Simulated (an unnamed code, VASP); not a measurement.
Two plane-wave programs on TaC2

```
Ta C
1.0
     1.58988   -1.58935   -2.95124
     1.58689   -1.58973    2.94993
    -3.17255   -3.17490    0.00169
Ta C
2 4
Direct
  0.99999 0.00000 0.00001
  0.50001 0.50000 0.50000
  0.11703 0.88296 0.50002
  0.61701 0.38295 0.00003
  0.88299 0.11705 0.49997
  0.38297 0.61704 0.99997
```

Change from the starting cell: cell x2, atoms moved at random (sigma 0.05 Å) and cell strained at random (1.5 %), then relaxed without symmetry.

Alike in both runs: functional PBE; k mesh 6 × 6 × 6; occupations gaussian, width 0.2 eV; no spin polarisation.

The unnamed code relaxed the structure, and its values are those at the end. VASP's run is a single point on that final structure, the one shown.

|  | VASP | unnamed code |
| --- | --- | --- |
| version | VASP 6.6.1 | unnamed code |
| potentials or method | VASP PAW PBE potentials, release 64 (Ta_sv_GW, C_h) | scalar-relativistic, plane waves, PAW |
| plane-wave cutoff (eV) | 1300 | 420 |
| valence electrons in the cell | 42 | 42 |

|  | VASP | unnamed code | unnamed code less VASP |
| --- | --- | --- | --- |
| gap on the k mesh at the Fermi level (eV) | none | none | - |
| pressure (GPa) | 0.2 | 0.1 | -0.10 |
| rms of the force components (eV/Å) | 0.004 | 0.001 | -0.0032 |

A gap of «none» marks a metal or a gap that the smearing closes.

Spin-orbit coupling is off throughout.

How long it took:

- unnamed code: 73 s of wall time on 1 thread of an Intel Xeon Platinum 8488C (Sapphire Rapids), started by `dft run input.yaml --threads 1 --pin off --max-ram 2560MiB --backend cpu --events-out ev --progress --plain --runs-dir out`.

Each run was timed once on a host shared with other jobs, which can slow it. The unnamed code's time covers its whole relaxation, of 6 steps. The unnamed code was a development build. These times show the scale of the cost.
